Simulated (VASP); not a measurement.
Write the native input for VASP 6.6.1 that does the following.

| Property | Result |
| --- | --- |
| Task | single point |
| Functional | PBE |
| Potentials or basis | VASP PAW PBE potentials, release 64 (Si, Co) |
| Cutoff | 520 eV |
| k mesh | 12 × 12 × 1 |
| Occupations | methfessel-paxton, width 0.1 eV |
| Spin | no spin polarisation |
| Dipole correction | yes |
| Further INCAR settings | ALGO = Normal; EDIFF = 1e-06; NBANDS = 26; NELMDL = -8 |

The structure of CoSi2 lies in POSCAR:

```
CoSi2
1.0
    3.6174700872      0.0000000000      0.0000000000
   -1.8087350436      3.1328209929      0.0000000000
    0.0000000000      0.0000000000     25.7640118183
Si Co
4 2
Direct
    0.3333333333      0.6666666667      0.5755364129
    0.6666666667      0.3333333333      0.6428893034
    1.0000000000      0.0000000000      0.6993554710
    0.3333333333      0.6666666667      0.7642932038
    1.0000000000      0.0000000000      0.6085301859
    0.6666666667      0.3333333333      0.7342609116
```

These files were run (other wordings do the same):

INCAR

```
SYSTEM = CoSi2
PREC = Accurate
ENCUT = 520
EDIFF = 1E-6
ISMEAR = 1
SIGMA = 0.1
LREAL = .FALSE.
LASPH = .TRUE.
NELM = 120
ALGO = Normal
ISIF = 2
LWAVE = .FALSE.
LCHARG = .FALSE.
LDIPOL = .TRUE.
IDIPOL = 3
DIPOL = 0.5 0.5 0.671
GGA = PE
NBANDS = 26
GGA_COMPAT = .FALSE.
NELMDL = -8
```

KPOINTS

```
regular mesh
0
G
  12 12 1
  0 0 0
```

Potentials or basis: VASP PAW PBE potentials, release 64 (Si, Co).

Launch:

```sh
$ cat potpaw_PBE.64/Si/POTCAR potpaw_PBE.64/Co/POTCAR > POTCAR
$ mpirun -np 1 vasp_std > vasp.out
```

Results of the run:

The largest force is 0.678 eV/Å and the band gap on the k mesh is zero (bands 17 and 18 overlap by 2.19 eV).

Wall time 5.1 min on 1 thread of Intel Xeon 8481C (shared host), peak memory 0.43 GiB.
